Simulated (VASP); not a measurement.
CoSi2 (fluorite type): single point with PBEsol

Crystal: CoSi2 (fluorite type).

```
Co Si
1.0
     0.00000    2.26497    2.26497
     2.26497    0.00000    2.26497
     2.26497    2.26497    0.00000
Co Si
1 2
Direct
  0.00000 0.00000 0.00000
  0.25000 0.25000 0.25000
  0.75000 0.75000 0.75000
```

```
Program                 : VASP 6.6.1
Task                    : single point
Functional              : PBEsol
Potentials or basis     : VASP PAW PBE potentials, release 64 (Co, Si)
Cutoff                  : 520 eV
k mesh                  : 11 × 11 × 11
Occupations             : fermi-dirac, width 0.1 eV
Spin                    : no spin polarisation
Dipole correction       : no
k mesh for the DOS      : 17 × 17 × 17
Occupations for the DOS : tetrahedron
Further INCAR settings  : ALGO = Normal; EDIFF = 1e-06
```

```json
{
  "Valence electrons inside the program's atomic spheres": "Co 10.81; Si 2.12"
}
```

Levels at points of the mesh, in eV from the Fermi level:
```tsv
k point	band 5	band 6	band 7	band 8	band 9	band 10	band 11	band 12
(0.00, 0.00, 0.00)	-4.45	-4.45	3.18	3.18	3.18	5.98	5.98	5.98
```

Run time: 57 s on 1 thread of Intel Xeon 8259CL, on a shared host, peak memory 0.17 GiB.

Caveat: the run has no spin polarisation. Spin polarisation is off, so any magnetic state and its effect on volume and gap are missing.
